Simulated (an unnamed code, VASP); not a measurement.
**W2S3 in VASP and in the unnamed code**

```
W S
1.0
     1.81817    1.04972    8.42815
    -1.81817    1.04972    8.42815
     0.00000   -2.09944    8.42815
W S
2 3
Direct
  0.40000 0.40000 0.40000
  0.60000 0.60000 0.60000
  0.00000 0.00000 0.00000
  0.20950 0.20950 0.20950
  0.79050 0.79050 0.79050
```

Alike in both runs: task single point; functional PBE; k mesh 6 × 6 × 6; occupations gaussian, width 0.1 eV; collinear spin.

|  | VASP | unnamed code |
| --- | --- | --- |
| version | VASP 6.6.1 | unnamed code |
| potentials or method | VASP PAW PBE potentials, release 64 (W_sv, S) | scalar-relativistic, plane waves, PAW |
| plane-wave cutoff (eV) | 500 | 420 |
| valence electrons in the cell | 46 | 46 |

```csv
,VASP,unnamed code,unnamed code less VASP
gap on the k mesh at the Fermi level (eV),none,none,-
pressure (GPa),-19.7,-19.7,-0.02
"traceless stress, the component that is largest in VASP (GPa)",10.19,10.16,-0.031
rms of the force components (eV/Å),1.014,1.013,-0.0008
net moment per atom (μB),0.13,0.13,0.000
size of the moment on the site where the two differ most (μB),0.25,0.21,-0.042
```

Site moments also hang on the region over which each program counts them. Atom by atom the forces differ by 0.002 eV/Å (rms over components). A gap of «none» marks a metal or a gap that the smearing closes. The unnamed code's warnings: no starting moments.

Spin-orbit coupling is off throughout.

Cost of the runs:

|  | VASP | unnamed code |
| --- | --- | --- |
| wall time | not given | 38 s |
| run on | 1 core | 1 thread |
| processor | virtual AMD Turin | Arm Neoverse N1 |
| launch command | `mpirun -np 1 vasp_std > vasp.out` | `dft run input.yaml --threads 1 --pin off --max-ram 2560MiB --backend cpu --events-out ev --progress --plain --runs-dir out` |

Each time is that of a single run on a shared host, so it is rough. A run may also have computed things that aren't shown. The unnamed code was a development build.
